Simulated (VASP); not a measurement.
# Al3Si2F (P3m1) in VASP: a series of runs

The runs below take Al3Si2F through relaxation of cell and atoms, single point, with PBE.

All numbers are computed with VASP 6.6.1; they aren't measurements. Logs are shortened: lines on timing, memory, paths and dates and some standing lists are left out, and cuts for length are marked.

### 1 The cell of the first run

Symmetry: P3m1, No. 156, trigonal system. Conventional cell: a = 4.042 Å, b = 4.042 Å, c = 6.426 Å, α = 90.00°, β = 90.00°, γ = 120.00°. Al (site symmetry 3m) has 3 F at 2.36 Å and 6 Si at 2.73 to 2.80 Å and 1 Al at 2.78 Å within 3.1 Å. Within 3.2 Å of Al (site symmetry 3m) lie 4 Al at 2.46 to 2.78 Å and 6 Si at 2.70 to 3.14 Å. Within 3.2 Å of Al (site symmetry 3m) lie 3 Al at 2.46 Å and 1 F at 2.52 Å and 6 Si at 2.69 to 3.16 Å. Within 3.5 Å of Si (site symmetry 3m) lie 3 F at 2.62 Å and 9 Al at 2.69 to 3.14 Å and 2 Si at 2.97 to 3.46 Å. Within 3.6 Å of Si (site symmetry 3m) lie 9 Al at 2.70 to 3.16 Å and 3 F at 2.94 Å and 2 Si at 2.97 to 3.46 Å. F (site symmetry 3m) has 4 Al at 2.36 to 2.52 Å and 6 Si at 2.62 to 2.94 Å within 3.1 Å.

The cell was generated, and may not be a known phase.

### 2 Relaxation of cell and atoms, PBE

Contents of INCAR:

```
  PREC = Accurate
  ENCUT = 600
  EDIFF = 1E-7
  ISMEAR = 0
  SIGMA = 0.15
  LREAL = F
  LASPH = T
  NELM = 120
  ALGO = Normal
  ISIF = 3
  LWAVE = F
  LCHARG = F
  GGA = PE
  IBRION = 2
  NSW = 36
  EDIFFG = -0.08
  GGA_COMPAT = F
  NELMIN = 4
```

Contents of KPOINTS:

```
regular mesh
0
Gamma
  3 3 2
```

Contents of POSCAR:

```
Al3Si2F
1.0
    4.0415096700      0.0000000000      0.0000000000
   -2.0207548400      3.5000500400      0.0000000000
    0.0000000000      0.0000000000      6.4255805100
Al Si F
3 2 1
Direct
    0.6666666700      0.3333333300      0.4851250100
    0.6666666700      0.3333333300      0.0527330000
    0.0000000000      0.0000000000      0.9328299800
    0.3333333300      0.6666666700      0.7252560300
    0.3333333300      0.6666666700      0.2633930100
    0.0000000000      0.0000000000      0.5406630000
```

Potentials or basis: VASP PAW PBE potentials, release 64 (Al, Si, F).

Started as:

```sh
$ cat potpaw_PBE.64/Al/POTCAR potpaw_PBE.64/Si/POTCAR potpaw_PBE.64/F/POTCAR > POTCAR
$ mpirun -np 1 vasp_std > vasp.out
```

OUTCAR:

```text
PREC = Accurate
   ENCUT = 600
   EDIFF = 1E-7
   ISMEAR = 0
   LREAL = F
   LASPH = T
   NELM = 120
   ISIF = 3
   GGA = PE
   IBRION = 2
   NSW = 36
   EDIFFG = -0.08
   NELMIN = 4

 ion  position               nearest neighbor table
   1  0.667  0.333  0.485-   6 2.36   6 2.36   6 2.36   5 2.73   5 2.73   5 2.73   2 2.78   4 2.80
                             4 2.80   4 2.80
   2  0.667  0.333  0.053-   3 2.46   3 2.46   3 2.46   5 2.70   5 2.70   5 2.70   1 2.78   4 3.14
                             4 3.14   4 3.14
   3  0.000  0.000  0.933-   2 2.46   2 2.46   2 2.46   6 2.52   4 2.69   4 2.69   4 2.69   5 3.16
                             5 3.16   5 3.16
   4  0.333  0.667  0.725-   3 2.69   3 2.69   3 2.69   1 2.80   1 2.80   1 2.80   5 2.97   2 3.14
                             2 3.14   2 3.14
   5  0.333  0.667  0.263-   2 2.70   2 2.70   2 2.70   1 2.73   1 2.73   1 2.73   4 2.97   3 3.16
                             3 3.16   3 3.16
   6  0.000  0.000  0.541-   1 2.36   1 2.36   1 2.36   3 2.52

  LATTYP: Found a hexagonal cell.
 ALAT       =     4.0415096700
 C/A-ratio  =     1.5898961118

  Lattice vectors:

 A1 = (   4.0415096700,   0.0000000000,   0.0000000000)
 A2 = (  -2.0207548400,   3.5000500400,   0.0000000000)
 A3 = (   0.0000000000,   0.0000000000,   6.4255805100)

Analysis of symmetry for initial positions (statically):
=====================================================================
 Subroutine PRICEL returns:
 Original cell was already a primitive cell.

 Routine SETGRP: Setting up the symmetry group for a
 hexagonal supercell.

 Subroutine GETGRP returns: Found  6 space group operations
 (whereof  6 operations were pure point group operations)
 out of a pool of 24 trial point group operations.

The static configuration has the point symmetry C_3v.

Analysis of symmetry for dynamics (positions and initial velocities):
=====================================================================
 Subroutine PRICEL returns:
 Original cell was already a primitive cell.

 Routine SETGRP: Setting up the symmetry group for a
 hexagonal supercell.

 Subroutine GETGRP returns: Found  6 space group operations
 (whereof  6 operations were pure point group operations)
 out of a pool of 24 trial point group operations.

The dynamic configuration has the point symmetry C_3v.

 Subroutine INISYM returns: Found  6 space group operations
 (whereof  6 operations are pure point group operations),
 and found     1 'primitive' translations

----------------------------------------------------------------------------------------

                                     Primitive cell

  volume of cell :      90.8930

  direct lattice vectors                    reciprocal lattice vectors
     4.041509670  0.000000000  0.000000000     0.247432292  0.142855101  0.000000000
    -2.020754840  3.500050040  0.000000000     0.000000000  0.285710201  0.000000000
     0.000000000  0.000000000  6.425580510     0.000000000  0.000000000  0.155627962

  length of vectors
     4.041509670  4.041509669  6.425580510     0.285710201  0.285710201  0.155627962

  position of ions in fractional coordinates (direct lattice)
     0.666666670  0.333333330  0.485125010
     0.666666670  0.333333330  0.052733000
     0.000000000  0.000000000  0.932829980
     0.333333330  0.666666670  0.725256030
     0.333333330  0.666666670  0.263393010
     0.000000000  0.000000000  0.540663000

  ion indices of the primitive-cell ions
   primitive index   ion index
                 1           1
                 2           2
                 3           3
                 4           4
                 5           5
                 6           6

----------------------------------------------------------------------------------------

 KPOINTS: regular mesh

Automatic generation of k-mesh.
 Grid dimensions read from file:
 generate k-points for:    3    3    2

 Generating k-lattice:

  Cartesian coordinates                     Fractional coordinates (reciprocal lattice)
     0.082477431  0.047618367  0.000000000     0.333333333  0.000000000  0.000000000
     0.000000000  0.095236734  0.000000000     0.000000000  0.333333333  0.000000000
     0.000000000  0.000000000  0.077813981     0.000000000  0.000000000  0.500000000

  Length of vectors
     0.095236734  0.095236734  0.077813981

  Shift w.r.t. Gamma in fractional coordinates (k-lattice)
     0.000000000  0.000000000  0.000000000

 Subroutine IBZKPT returns following result:
 ===========================================

 Found      6 irreducible k-points:

 Following reciprocal coordinates:
            Coordinates               Weight
  0.000000  0.000000  0.000000      1.000000
  0.333333 -0.000000  0.000000      6.000000
  0.333333  0.333333  0.000000      2.000000
  0.000000  0.000000  0.500000      1.000000
  0.333333 -0.000000  0.500000      6.000000
  0.333333  0.333333  0.500000      2.000000
   k-points           NKPTS =      6   k-points in BZ     NKDIM =      6   number of bands    NBANDS=     16
   number of dos      NEDOS =    301   number of ions     NIONS =      6
   total plane-waves  NPLWV =  55296
   dimension x,y,z NGX =    32 NGY =   32 NGZ =   54
   dimension x,y,z NGXF=    64 NGYF=   64 NGZF=  108
   ions per type =               3   2   1
   NGX,Y,Z   is equivalent  to a cutoff of  13.16, 13.16, 13.97 a.u.
   NGXF,Y,Z  is equivalent  to a cutoff of  26.33, 26.33, 27.94 a.u.
 SYSTEM =  unknown system
   PREC   = accura    normal or accurate (medium, high low for compatibility)
   ISTART =      0    job   : 0-new  1-cont  2-samecut
   ICHARG =      2    charge: 1-file 2-atom 10-const
   ISPIN  =      1    spin polarized calculation?
   LNONCOLLINEAR =      F non collinear calculations
   LSORBIT =      F    spin-orbit coupling
   LASPH  =      T    aspherical Exc in radial PAW
   ENCUT  =  600.0 eV  44.10 Ry    6.64 a.u.   8.07  8.07 12.83*2*pi/ulx,y,z
   NELM   =    120;   NELMIN=  4; NELMDL= -5     # of ELM steps
   EDIFF  = 0.1E-06   stopping-criterion for ELM
   LREAL  =      F    real-space projection
   EDIFFG = -.8E-01   stopping-criterion for IOM
   NSW    =     36    number of steps for IOM
   IBRION =      2    ionic relax: 0-MD 1-quasi-New 2-CG
   NFREE  =      1    steps in history (QN), initial steepest desc. (CG)
   ISIF   =      3    stress and relaxation
   ISYM   =      2    0-nonsym 1-usesym 2-fastsym
   POTIM  = 0.5000    time-step for ionic-motion
   TEBEG  =    0.0;   TEEND  =   0.0 temperature during run
   PSTRESS=    0.0 pullay stress
   NELECT =      24.0000    total number of electrons
   NUPDOWN=      -1.0000    fix difference up-down
   EMIN   =  10.00;   EMAX   =-10.00  energy-range for DOS
   EFERMI =   0.00;   METHOD = LEGACY
   ISMEAR =     0;   SIGMA  =   0.15  broadening in eV -4-tet -1-fermi 0-gaus
   EFERMI_NEDOS =   21; number of points for ismear=-14 and -15
   IALGO  =     38    algorithm
   IMIX   =      4    mixing-type and parameters
     AMIX     =   0.40;   BMIX     =  1.00
     AMIX_MAG =   1.60;   BMIX_MAG =  1.00
  volume/ion in A,a.u.               =      15.15       102.23
  Fermi-wavevector in a.u.,A,eV,Ry     =   1.050272  1.984726 15.008199  1.103071
  Thomas-Fermi vector in A             =   2.185269
   LORBIT       =      0    0 simple, 1 ext, 2 COOP (PROOUT), +10 PAW based schemes
   GGA     = PE    functional components
   LHFCALC =     F    Hartree Fock is set to
   AEXX    =    0.0000 exact exchange contribution
   IVDW    =     0    specifies the selected vdW correction
   LEPSILON=     F    determine dielectric tensor
   LRPA    =     F    only Hartree local field effects (RPA)
 conjugate gradient relaxation of ions
 non-spin polarized calculation
 Gauss-broadening in eV      SIGMA  =   0.15
  energy-cutoff  :      600.00
  volume of cell :       90.89
 maximum number of plane-waves:      3060
   NGX = 17   NGY = 17   NGZ = 25

--------------------------------------- Ionic step        1  -------------------------------------------

 number of electron      24.0000007 magnetization

 Free energy of the ion-electron system (eV)
  ---------------------------------------------------
  ext. energy  EPLUGINS =         0.00000000
  ---------------------------------------------------
  free energy    TOTEN  =       -23.69575201 eV

  energy without entropy =      -23.64209722  energy(sigma->0) =      -23.66892462

------------------------ aborting loop because EDIFF is reached ----------------------------------------

  FORCE on cell =-STRESS in cart. coord.  units (eV):
  Direction    XX          YY          ZZ          XY          YZ          ZX
  --------------------------------------------------------------------------------------
  -------------------------------------------------------------------------------------
  Total        6.1443255      6.1443255     -2.0125451     -0.0000000      0.0000000     -0.0000000
  in kB      108.3065071    108.3065069    -35.4752910     -0.0000002      0.0000000     -0.0000000
  external PRESSURE =      60.3792410 kB  Pullay stress =       0.0000000 kB
[... 101 lines left out ...]
  FREE ENERGIE OF THE ION-ELECTRON SYSTEM (eV)
  ---------------------------------------------------
  free  energy   TOTEN  =       -24.1232892988 eV

  energy  without entropy=      -24.0431307561  energy(sigma->0) =      -24.08321003

 E-fermi :   6.3257     XC(G=0):  -9.9238

 val. band max:        5.8199281779   @ k =   0.3333   0.3333   0.0000
 cond. band min:       6.3412126162   @ k =   0.3333   0.3333   0.5000
 fundamental gap:      0.5212844383
 Fermi energy:         6.3256559648

 k-point     1 :       0.0000    0.0000    0.0000
  band No.  band energies     occupation
      1     -17.1999      2.00000
      2      -4.1868      2.00000
      3      -1.3733      2.00000
      4       0.3972      2.00000
      5       0.8363      2.00000
      6       0.8363      2.00000
[... 91 lines left out ...]
      3      -1.3745      2.00000
      4      -0.8551      2.00000
      5      -0.5514      2.00000
      6       0.0298      2.00000
[... 8 lines left out ...]
     15       8.4935      0.00000
     16       9.0779      0.00000

[... ionic steps 4 to 11 ...]

--------------------------------------- Ionic step       12  -------------------------------------------

 number of electron      23.9999990 magnetization

------------------------ aborting loop because EDIFF is reached ----------------------------------------
[... 75 lines left out ...]
--------------------------------------- Ionic step       14  -------------------------------------------

 number of electron      23.9999992 magnetization

 Free energy of the ion-electron system (eV)
  ---------------------------------------------------
  ext. energy  EPLUGINS =         0.00000000
  ---------------------------------------------------
  free energy    TOTEN  =       -25.19099591 eV

  energy without entropy =      -25.16659445  energy(sigma->0) =      -25.17879518

 E-fermi :   7.2593     XC(G=0): -10.2200

 val. band max:        7.2169046612   @ k =   0.0000   0.0000   0.5000
 cond. band min:       7.3697713761   @ k =   0.0000   0.0000   0.5000
 fundamental gap:      0.1528667148
 Fermi energy:         7.2593164840

 k-point     1 :       0.0000    0.0000    0.0000
  band No.  band energies     occupation
      1     -17.2437      2.00000
      2      -4.0217      2.00000
      3      -0.6678      2.00000
      4       0.8683      2.00000
      5       0.8683      2.00000
      6       1.2205      2.00000
[... 136 lines left out ...]
  FREE ENERGIE OF THE ION-ELECTRON SYSTEM (eV)
  ---------------------------------------------------
  free  energy   TOTEN  =       -25.1909959073 eV

  energy  without entropy=      -25.1665944466  energy(sigma->0) =      -25.17879518

 reached required accuracy - stopping structural energy minimisation
```

Wall time 3.4 min (1 thread of Intel Xeon 8481C, shared host); peak memory 0.22 GiB.

What came out:

| Property | Result |
| --- | --- |
| Free energy | -25.1910 eV |
| Relaxed volume | 15.70 Å³/atom |
| Relaxed cell | a = 4.563 Å, b = 4.563 Å, c = 5.223 Å, α = 90.00°, β = 90.00°, γ = 120.00° |
| Space group after relaxing (to 0.1 Å) | P3m1 (No. 156) |
| Energy gained by relaxing | 249.2 meV/atom |
| Ionic steps | 14 |
| Pressure after relaxing | 0.1 GPa |
| Largest force after relaxing | 0.075 eV/Å |
| Band gap on the k mesh | zero (bands 12 and 13 overlap by 2.10 eV) |

Forces on the atoms (eV/Å):
```
Al   0.000  0.000  0.049
Al   0.000  0.000 -0.021
Al   0.000  0.000 -0.011
Si   0.000  0.000  0.043
Si   0.000  0.000 -0.075
F    0.000  0.000  0.014
```

Stress tensor (GPa, compression positive):
```
 0.40  0.00  0.00
 0.00  0.40  0.00
 0.00  0.00 -0.53
```

Step by step:
```
step  energy change (eV)  largest force (eV/Å)  pressure (GPa)  volume (Å³)
   1              0.0000                0.9636            6.04        90.89
   2             -0.3983                0.7688           -1.18        98.48
   3             -0.4275                0.7836           -2.66       100.62
   4             -0.4443                0.8623           -4.96       104.92
   5             -0.8579                1.4218           -4.30       101.92
   6             -0.9875                3.3738            0.45        96.98
   7             -1.0417                2.4352           -2.26        99.13
   8             -1.3193                1.6536            0.72        95.79
   9             -1.3275                1.4355            1.82        94.95
  10             -1.4715                0.3918            0.00        95.65
  11             -1.4825                0.2482           -0.49        95.93
  12             -1.4888                0.1452           -0.44        95.47
  13             -1.4928                0.0636           -0.27        94.70
  14             -1.4952                0.0747            0.09        94.19
```

Final structure:
```cif
data_structure
_symmetry_space_group_name_H-M 'P 1'
_symmetry_Int_Tables_number 1
_cell_length_a 4.5632
_cell_length_b 4.5632
_cell_length_c 5.2229
_cell_angle_alpha 90.000
_cell_angle_beta 90.000
_cell_angle_gamma 120.000
_cell_volume 94.19
loop_
_atom_site_label
_atom_site_type_symbol
_atom_site_fract_x
_atom_site_fract_y
_atom_site_fract_z
_atom_site_occupancy
Al1 Al 0.66667 0.33333 0.54449 1
Al2 Al 0.66667 0.33333 0.05148 1
Al3 Al 0.00000 0.00000 0.88776 1
Si1 Si 0.33333 0.66667 0.71924 1
Si2 Si 0.33333 0.66667 0.26224 1
F1 F 0.00000 0.00000 0.53479 1
```

Caveat: the k points lie up to 0.60 Å⁻¹ apart in the final cell, too coarse for converged energies and pressures of a metal; the highest band is partly filled, so the run has too few bands; a cell axis changed by over 15 % at a fixed basis, so the end point is rough; the relaxation stopped at a loose force limit of 0.08 eV/Å, so its end isn't a converged minimum.

(Part 1 of 2 ends here.)

The gap in the log of VASP goes by the Fermi energy; the results here count the filled bands.